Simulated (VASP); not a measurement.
Write the native input for VASP 6.6.1 that does the following.

```
Task                   : single point
Functional             : PBE
Potentials or basis    : VASP PAW PBE potentials, release 64 (Si)
Cutoff                 : 520 eV
k mesh                 : 12 × 12 × 4
Occupations            : gaussian, width 0.1 eV
Spin                   : no spin polarisation
Dipole correction      : no
Further INCAR settings : ALGO = Normal; EDIFF = 1e-06; NBANDS = 26
```

The structure of Si lies in POSCAR:

```
Si
1.0
    3.9942949670      0.0000000000      0.0000000000
   -1.9971474835      3.4591609116      0.0000000000
    0.0000000000      0.0000000000      9.7883456067
Si
8
Direct
    0.0000000000      0.0000000000      0.2500000000
    0.0000000000      0.0000000000      0.7500000000
    0.3333333333      0.6666666667      0.5457698276
    0.6666666667      0.3333333333      0.0457698276
    0.6666666667      0.3333333333      0.4542301724
    0.3333333333      0.6666666667      0.9542301724
    0.3333333333      0.6666666667      0.2500000000
    0.6666666667      0.3333333333      0.7500000000
```

This isn't the form of Si at room conditions, which is diamond.

These files were run (other wordings do the same):

INCAR

```
PREC = Accurate
ENCUT = 520
EDIFF = 1E-6
ISMEAR = 0
SIGMA = 0.1
LREAL = F
LASPH = T
NELM = 100
ALGO = Normal
ISIF = 2
LWAVE = F
LCHARG = F
GGA = PE
NBANDS = 26
```

KPOINTS

```
regular mesh
0
Gamma
  12 12 4
```

Potentials or basis: VASP PAW PBE potentials, release 64 (Si).

The run is started by

```console
$ cat potpaw_PBE.64/Si/POTCAR > POTCAR
$ mpirun -np 1 vasp_std > vasp.out
```

Results of the run:

```yaml
Pressure: -0.1 GPa
Largest_force: 0.005 eV/Å
Band_gap_on_the_k_mesh: zero (bands 16 and 17 overlap by 2.18 eV)
```

It took 100 s on 1 thread of AMD EPYC 9R45 96-Core Processor (Zen 5) (shared host), peak memory 0.29 GiB.
